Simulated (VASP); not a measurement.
Write the native input for VASP 6.6.1 that does the following.

| Property | Result |
| --- | --- |
| Task | single point |
| Functional | PBEsol |
| Potentials or basis | VASP PAW PBE potentials, release 64 (Sn_d, O) |
| Cutoff | 520 eV |
| k mesh | 10 × 6 × 8 |
| Occupations | gaussian, width 0.05 eV |
| Spin | no spin polarisation |
| Dipole correction | no |
| Further INCAR settings | ALGO = Normal; EDIFF = 1e-07; NBANDS = 28 |

The structure of SnO lies in POSCAR:

```
SnO
1.0
    3.6140695786      0.0000000000      0.0000000000
    0.0000000000      6.1122432462      0.0000000000
    0.0000000000      0.0000000000      3.6383834513
Sn O
2 2
Direct
    0.0000000000      0.2319090000      0.5131440000
    0.5000000000      0.7680910000      0.0131440000
    0.0000000000      0.8912500000      0.7368570000
    0.5000000000      0.1087500000      0.2368570000
```

This cell differs from its parent crystal: ratio of the length along z to the lengths across it x 0.8, volume and fractional coordinates fixed.

The input as run:

INCAR

```
SYSTEM = SnO
  ALGO = Normal
  EDIFF = 1E-7
  ENCUT = 520
  GGA = PS
  ISIF = 2
  ISMEAR = 0
  LASPH = .True.
  LCHARG = .True.
  LELF = .True.
  LREAL = .False.
  LVHAR = .True.
  LWAVE = .False.
  NBANDS = 28
  NELM = 80
  PREC = Accurate
  SIGMA = 0.05
```

KPOINTS

```
k-points
0
Gamma
  10 6 8
  0 0 0
```

Potentials or basis: VASP PAW PBE potentials, release 64 (Sn_d, O).

Run with:

```sh
$ cat potpaw_PBE.64/Sn_d/POTCAR potpaw_PBE.64/O/POTCAR > POTCAR
$ mpirun -np 1 vasp_std > vasp.out
```

It gave:

- Pressure: -6.9 GPa
- Largest force: 1.242 eV/Å
- Band gap on the k mesh: 1.16 eV (least direct gap 2.11 eV)

Caveat: the stress differs along the axes, from -9 to -3 GPa; the PAW data sets were made with another functional, which shifts forces and pressure a little; spin-orbit coupling is left out, which moves the levels of the heavy elements.

Wall time 3.5 min on 1 thread of AMD EPYC 7R43 64-Core Processor (Zen 3), on a shared host, peak memory 0.3 GiB.
